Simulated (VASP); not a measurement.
Al4B3P:

```
Al B P
1.0
     4.86822    0.00000    0.00000
     0.00000    4.86822    0.00000
     0.00000    0.00000    4.86822
Al B P
4 3 1
Direct
  0.50000 0.00000 0.00000
  0.00000 0.50000 0.00000
  0.00000 0.00000 0.50000
  0.50000 0.50000 0.50000
  0.00000 0.50000 0.50000
  0.50000 0.00000 0.50000
  0.50000 0.50000 0.00000
  0.00000 0.00000 0.00000
```

The cell was generated, and may not be a known phase.

- Program: VASP 6.6.1
- Task: relaxation of cell and atoms
- Functional: PBE
- Potentials or basis: VASP PAW PBE potentials, release 64 (Al, B, P)
- Cutoff: 500 eV
- k mesh: 4 × 4 × 4
- Occupations: gaussian, width 0.2 eV
- Spin: no spin polarisation

At the start: pressure -10.0 GPa; volume 14.42 Å³/atom.

Where does the relaxation end?

Over 3 steps the energy falls by 48.9 meV/atom and the volume is 12.99 Å³/atom (-10.0 %); space group Pm-3m (No. 221, to 0.1 Å) before and after.

Step by step:
| step | energy change (eV) | largest force (eV/Å) | pressure (GPa) | volume (Å³) |
| --- | --- | --- | --- | --- |
| 1 | 0.0000 | 0.0000 | -10.00 | 115.37 |
| 2 | -0.3591 | 0.0000 | 3.60 | 100.98 |
| 3 | -0.3912 | 0.0000 | 0.03 | 103.89 |

Final structure:
```cif
data_structure
_symmetry_space_group_name_H-M 'P 1'
_symmetry_Int_Tables_number 1
_cell_length_a 4.7010
_cell_length_b 4.7010
_cell_length_c 4.7010
_cell_angle_alpha 90.000
_cell_angle_beta 90.000
_cell_angle_gamma 90.000
_cell_volume 103.89
loop_
_atom_site_label
_atom_site_type_symbol
_atom_site_fract_x
_atom_site_fract_y
_atom_site_fract_z
_atom_site_occupancy
Al1 Al 0.50000 0.00000 0.00000 1
Al2 Al 0.00000 0.50000 0.00000 1
Al3 Al 0.00000 0.00000 0.50000 1
Al4 Al 0.50000 0.50000 0.50000 1
B1 B 0.00000 0.50000 0.50000 1
B2 B 0.50000 0.00000 0.50000 1
B3 B 0.50000 0.50000 0.00000 1
P1 P 0.00000 0.00000 0.00000 1
```

Run time: the PBE cell relaxation behind this (8 atoms in its input) took 43 s of wall time on one MPI rank of Intel Xeon 8481C. Launch command: `mpirun -np 1 vasp_std > vasp.out`. The host was shared, so the time is rough.
